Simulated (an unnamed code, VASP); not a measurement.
## In2Sb in VASP and in the unnamed code

```xyz
6
Lattice="5.4155 0.0000 0.0000 -2.7077 4.6899 0.0000 0.0000 0.0000 6.4473" Properties=species:S:1:pos:R:3 pbc="T T T"
In    2.7077    1.5633    1.6118
In    0.0000    3.1266    4.8355
In    0.0000    0.0000    3.2237
In    0.0000    0.0000    0.0000
Sb    2.7077    1.5633    4.8355
Sb    0.0000    3.1266    1.6118
```

Alike in both runs: task single point; functional r2SCAN; k mesh 12 × 12 × 8; occupations gaussian, width 0.15 eV; no spin polarisation.

```csv
,VASP,unnamed code
version,VASP 6.6.1,unnamed code
potentials or method,"VASP PAW PBE potentials, release 64 (In_d, Sb)","scalar-relativistic, plane waves, PAW"
plane-wave cutoff (eV),520,500
valence electrons in the cell,62,82
```

```tsv
	VASP	unnamed code	unnamed code less VASP
gap on the k mesh at the Fermi level (eV)	none	none	-
pressure (GPa)	0.0	0.0	-0.01
traceless stress, the component that is largest in VASP (GPa)	-0.26	-0.26	+0.004
```

VASP's potentials were made for PBE, not for r2SCAN. A gap of «none» marks a metal or a gap that the smearing closes. VASP's potentials hold 62 valence electrons a cell and the unnamed code's 82, so a difference there can come from the potentials and not from the codes.

Neither program's run includes spin-orbit coupling.

Run times:

|  | VASP | unnamed code |
| --- | --- | --- |
| wall time | not given | 88 s |
| run on | 1 core | 1 thread |
| processor | virtual AMD Turin | Arm Neoverse V1 |
| launch command | `mpirun -np 1 vasp_std > vasp.out` | `dft run input.yaml --threads 1 --pin off --max-ram 2560MiB --backend cpu --events-out ev --progress --plain --runs-dir out` |

Each time is that of a single run on a host shared with other jobs, which can slow it. A time includes anything else that the run computed. The unnamed code was a development build. These times show the scale of the cost.
